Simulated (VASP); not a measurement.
# AlN (F-43m) in VASP: single point with r2SCAN+rVV10

Aim: the single point of AlN with r2SCAN+rVV10.

Program: VASP 6.6.1. These are calculated values, not measurements. Logs are shortened: lines on timing, memory, paths and dates and some standing lists are left out, and cuts for length are marked.

## 1. The cell of the first run

It takes space group F-43m (No. 216, cubic). Conventional cell: a = 4.364 Å, b = 4.364 Å, c = 4.364 Å, α = 90.00°, β = 90.00°, γ = 90.00°. Within 2.5 Å of Al (site symmetry -43m) lie 4 N at 1.89 Å. N (site symmetry -43m) has 4 Al at 1.89 Å within 2.5 Å.

## 2. Single point, r2SCAN+rVV10

POSCAR

```
AlN
1.0
    0.0000000000      2.1821857011      2.1821857011
    2.1821857011      0.0000000000      2.1821857011
    2.1821857011      2.1821857011      0.0000000000
Al N
1 1
Direct
    0.0000000000      0.0000000000      0.0000000000
    0.2500000000      0.2500000000      0.2500000000
```

INCAR.step1

```
SYSTEM = AlN
PREC     = Accurate       ! precision mode
ENCUT    = 660            ! plane-wave cutoff, eV
ISMEAR   = 0              ! smearing method
SIGMA    = 0.02           ! smearing width, eV
LREAL    = .False.        ! projectors in reciprocal space
LASPH    = .True.         ! aspherical terms in the spheres
NELM     = 120            ! most SCF steps
NBANDS   = 11             ! bands
GGA      = PE             ! functional
ALGO     = Normal         ! electronic algorithm
EDIFF    = 1E-5           ! SCF threshold, eV
LWAVE    = .True.         ! write WAVECAR
LCHARG   = .False.        ! write CHGCAR
GGA_COMPAT= .False.
```

INCAR.step2

```
SYSTEM = AlN
PREC     = Accurate       ! precision mode
ENCUT    = 660            ! plane-wave cutoff, eV
EDIFF    = 1E-6           ! SCF threshold, eV
ISMEAR   = 0              ! smearing method
SIGMA    = 0.02           ! smearing width, eV
LREAL    = .False.        ! projectors in reciprocal space
LASPH    = .True.         ! aspherical terms in the spheres
NELM     = 120            ! most SCF steps
ALGO     = Normal         ! electronic algorithm
ISIF     = 2              ! what is computed and relaxed
LWAVE    = .False.        ! write WAVECAR
LCHARG   = .False.        ! write CHGCAR
METAGGA  = R2SCAN         ! meta-GGA
LMIXTAU  = .True.       
LUSE_VDW = .True.       
IVDW_NL  = 2            
BPARAM   = 11.95        
CPARAM   = 0.0093       
NBANDS   = 11             ! bands
ISTART   = 1            
GGA_COMPAT= .False.
```

KPOINTS

```
Automatic mesh
0
Gamma
  10 10 10
  0 0 0
```

Potentials or basis: VASP PAW PBE potentials, release 64 (Al, N).

Launch:

```bash
$ cat potpaw_PBE.64/Al/POTCAR potpaw_PBE.64/N/POTCAR > POTCAR
$ cp INCAR.step1 INCAR
$ mpirun -np 1 vasp_std > vasp.out
$ cp INCAR.step2 INCAR
$ mpirun -np 1 vasp_std > vasp.out
```

OUTCAR:

```text
SYSTEM = AlN
   PREC = Accurate
   ENCUT = 660
   EDIFF = 1E-6
   ISMEAR = 0
   LREAL = .False.
   LASPH = .True.
   NELM = 120
   ISIF = 2
   METAGGA = R2SCAN
   IVDW_NL = 2
   BPARAM = 11.95
   ISTART = 1

 ion  position               nearest neighbor table
   1  0.000  0.000  0.000-   2 1.89   2 1.89   2 1.89   2 1.89
   2  0.250  0.250  0.250-   1 1.89   1 1.89   1 1.89   1 1.89

  LATTYP: Found a face centered cubic cell.
 ALAT       =     4.3643714022

  Lattice vectors:

 A1 = (   0.0000000000,   2.1821857011,   2.1821857011)
 A2 = (   2.1821857011,   0.0000000000,   2.1821857011)
 A3 = (   2.1821857011,   2.1821857011,   0.0000000000)

Analysis of symmetry for initial positions (statically):
=====================================================================
 Subroutine PRICEL returns:
 Original cell was already a primitive cell.

 Routine SETGRP: Setting up the symmetry group for a
 face centered cubic supercell.

 Subroutine GETGRP returns: Found 24 space group operations
 (whereof 24 operations were pure point group operations)
 out of a pool of 48 trial point group operations.

The static configuration has the point symmetry T_d .

Analysis of symmetry for dynamics (positions and initial velocities):
=====================================================================
 Subroutine PRICEL returns:
 Original cell was already a primitive cell.

 Routine SETGRP: Setting up the symmetry group for a
 face centered cubic supercell.

 Subroutine GETGRP returns: Found 24 space group operations
 (whereof 24 operations were pure point group operations)
 out of a pool of 48 trial point group operations.

The dynamic configuration has the point symmetry T_d .

 Subroutine INISYM returns: Found 24 space group operations
 (whereof 24 operations are pure point group operations),
 and found     1 'primitive' translations

----------------------------------------------------------------------------------------

                                     Primitive cell

  volume of cell :      20.7829

  direct lattice vectors                    reciprocal lattice vectors
     0.000000000  2.182185701  2.182185701    -0.229128071  0.229128071  0.229128071
     2.182185701  0.000000000  2.182185701     0.229128071 -0.229128071  0.229128071
     2.182185701  2.182185701  0.000000000     0.229128071  0.229128071 -0.229128071

  length of vectors
[... 91 lines left out ...]
   TEBEG  =    0.0;   TEEND  =   0.0 temperature during run
   PSTRESS=    0.0 pullay stress
   NELECT =       8.0000    total number of electrons
   NUPDOWN=      -1.0000    fix difference up-down
   EMIN   =  10.00;   EMAX   =-10.00  energy-range for DOS
   EFERMI =   0.00;   METHOD = LEGACY
   ISMEAR =     0;   SIGMA  =   0.02  broadening in eV -4-tet -1-fermi 0-gaus
   EFERMI_NEDOS =   21; number of points for ismear=-14 and -15
   IALGO  =     38    algorithm
   IMIX   =      4    mixing-type and parameters
     AMIX     =   0.40;   BMIX     =  1.00
     AMIX_MAG =   1.60;   BMIX_MAG =  1.00
  volume/ion in A,a.u.               =      10.39        70.12
  Fermi-wavevector in a.u.,A,eV,Ry     =   1.190885  2.250446 19.295876  1.418207
  Thomas-Fermi vector in A             =   2.326959
   LORBIT       =      0    0 simple, 1 ext, 2 COOP (PROOUT), +10 PAW based schemes
   METAGGA = R2SCAN    functional components
   LHFCALC =     F    Hartree Fock is set to
   AEXX    =    0.0000 exact exchange contribution
   IVDW_NL    =     2    kernel type
   BPARAM     =11.9500
   IVDW    =     0    specifies the selected vdW correction
   LEPSILON=     F    determine dielectric tensor
   LRPA    =     F    only Hartree local field effects (RPA)
 non-spin polarized calculation
 Gauss-broadening in eV      SIGMA  =   0.02
  energy-cutoff  :      660.00
  volume of cell :       20.78
 maximum number of plane-waves:       821
 NGX is ok and might be reduce to    28

 number of electron       7.9999999 magnetization

 Free energy of the ion-electron system (eV)
  ---------------------------------------------------
  ext. energy  EPLUGINS =         0.00000000
  ---------------------------------------------------
  free energy    TOTEN  =       -18.99274129 eV

  energy without entropy =      -18.99274129  energy(sigma->0) =      -18.99274129

 E-fermi :   5.9201     XC(G=0): -11.4669

 val. band max:        5.7092324381   @ k =   0.0000   0.0000   0.0000
 cond. band min:       9.6019396514   @ k =   0.5000   0.5000   0.0000
 fundamental gap:      3.8927072133
 Fermi energy:         5.9201101849

 k-point     1 :       0.0000    0.0000    0.0000
  band No.  band energies     occupation
      1     -10.0554      2.00000
      2       5.7092      2.00000
      3       5.7092      2.00000
      4       5.7092      2.00000
      5      10.5862      0.00000
      6      19.2338      0.00000
      7      19.2338      0.00000
      8      19.2338      0.00000
      9      24.2471      0.00000
     10      24.2471      0.00000
     11      25.9392      0.00000
[... 309 lines left out ...]
 k-point    24 :       0.4000    0.3000    0.0000
  band No.  band energies     occupation
      1      -8.0548      2.00000
      2       1.4996      2.00000
      3       3.9817      2.00000
      4       4.2763      2.00000
      5      11.2493      0.00000
      6      16.1118      0.00000
      7      19.0135      0.00000
      8      21.3949      0.00000
      9      21.9677      0.00000
     10      28.1677      0.00000
     11      30.5950      0.00000

 [... further k-points ...]

------------------------ aborting loop because EDIFF is reached ----------------------------------------

  FORCE on cell =-STRESS in cart. coord.  units (eV):
  Direction    XX          YY          ZZ          XY          YZ          ZX
  --------------------------------------------------------------------------------------
  -------------------------------------------------------------------------------------
  Total       -0.0328691     -0.0328691     -0.0328691      0.0000000      0.0000000      0.0000000
  in kB       -2.5339214     -2.5339214     -2.5339214      0.0000000      0.0000000      0.0000000
  external PRESSURE =      -2.5339214 kB  Pullay stress =       0.0000000 kB

 VOLUME and BASIS-vectors are now :
 -----------------------------------------------------------------------------
  energy-cutoff  :      660.00
  volume of cell :       20.78
      direct lattice vectors                 reciprocal lattice vectors
     0.000000000  2.182185701  2.182185701    -0.229128071  0.229128071  0.229128071
     2.182185701  0.000000000  2.182185701     0.229128071 -0.229128071  0.229128071
     2.182185701  2.182185701  0.000000000     0.229128071  0.229128071 -0.229128071

 POSITION                                       TOTAL-FORCE (eV/Angst)
 -----------------------------------------------------------------------------------
      0.00000      0.00000      0.00000        -0.000000     -0.000000     -0.000000
      1.09109      1.09109      1.09109         0.000000      0.000000      0.000000
 -----------------------------------------------------------------------------------
    total drift:                                0.000000      0.000000      0.000000

  FREE ENERGIE OF THE ION-ELECTRON SYSTEM (eV)
  ---------------------------------------------------
  free  energy   TOTEN  =       -18.9927412930 eV

  energy  without entropy=      -18.9927412930  energy(sigma->0) =      -18.99274129
```

OUTCAR.step1:

```text
SYSTEM = AlN
   PREC = Accurate
   ENCUT = 660
   ISMEAR = 0
   LREAL = .False.
   LASPH = .True.
[... 558 lines left out ...]
      0.00000      0.00000      0.00000        -0.000000     -0.000000     -0.000000
      1.09109      1.09109      1.09109         0.000000      0.000000      0.000000
 -----------------------------------------------------------------------------------
    total drift:                                0.000000      0.000000      0.000000

  FREE ENERGIE OF THE ION-ELECTRON SYSTEM (eV)
  ---------------------------------------------------
  free  energy   TOTEN  =       -14.8423704637 eV

  energy  without entropy=      -14.8423704637  energy(sigma->0) =      -14.84237046
```

OSZICAR.step1:

```text
N       E                     dE             d eps       ncg     rms          rms(c)
DAV:   1     0.179269768270E+02    0.17927E+02   -0.44401E+03  1034   0.747E+02
DAV:   2    -0.159099829750E+02   -0.33837E+02   -0.32006E+02  1245   0.169E+02
DAV:   3    -0.172213714311E+02   -0.13114E+01   -0.13092E+01  1304   0.310E+01
DAV:   4    -0.172293109074E+02   -0.79395E-02   -0.79382E-02  1190   0.254E+00
DAV:   5    -0.172294145126E+02   -0.10361E-03   -0.10360E-03  1270   0.284E-01    0.863E+00
DAV:   6    -0.148520965432E+02    0.23773E+01   -0.11892E+01  1309   0.189E+01    0.280E+00
DAV:   7    -0.148487297432E+02    0.33668E-02   -0.17243E-01  1172   0.321E+00    0.204E+00
DAV:   8    -0.148436938176E+02    0.50359E-02   -0.27868E-02  1154   0.176E+00    0.575E-01
DAV:   9    -0.148423215302E+02    0.13723E-02   -0.36408E-03  1264   0.405E-01    0.232E-01
DAV:  10    -0.148423628294E+02   -0.41299E-04   -0.54289E-04  1166   0.156E-01    0.223E-02
DAV:  11    -0.148423704637E+02   -0.76343E-05   -0.25274E-05  1202   0.343E-02
   1 F= -.14842370E+02 E0= -.14842370E+02  d E =-.199303E-32
```

Wall time 2.2 min (1 thread of Intel Xeon 8481C, shared host); peak memory 0.26 GiB.

Results:

```yaml
Free_energy: -18.9927 eV
Pressure: -0.3 GPa
Band_gap_on_the_k_mesh: 3.89 eV (least direct gap 4.88 eV)
```

Levels at points of the mesh, in eV from the valence-band top:
```tsv
k point	band 1	band 2	band 3	band 4	band 5	band 6	band 7	band 8
(0.00, 0.00, 0.00)	-15.76	0.00	0.00	0.00	4.88	13.52	13.52	13.52
(0.50, 0.00, 0.00)	-13.74	-5.93	-0.49	-0.49	8.20	10.81	11.93	11.93
(0.50, 0.50, 0.00)	-13.10	-4.97	-1.81	-1.81	3.89	9.46	15.21	16.96
```

Caveat: the PAW data sets were made with another functional, which shifts forces and pressure a little.
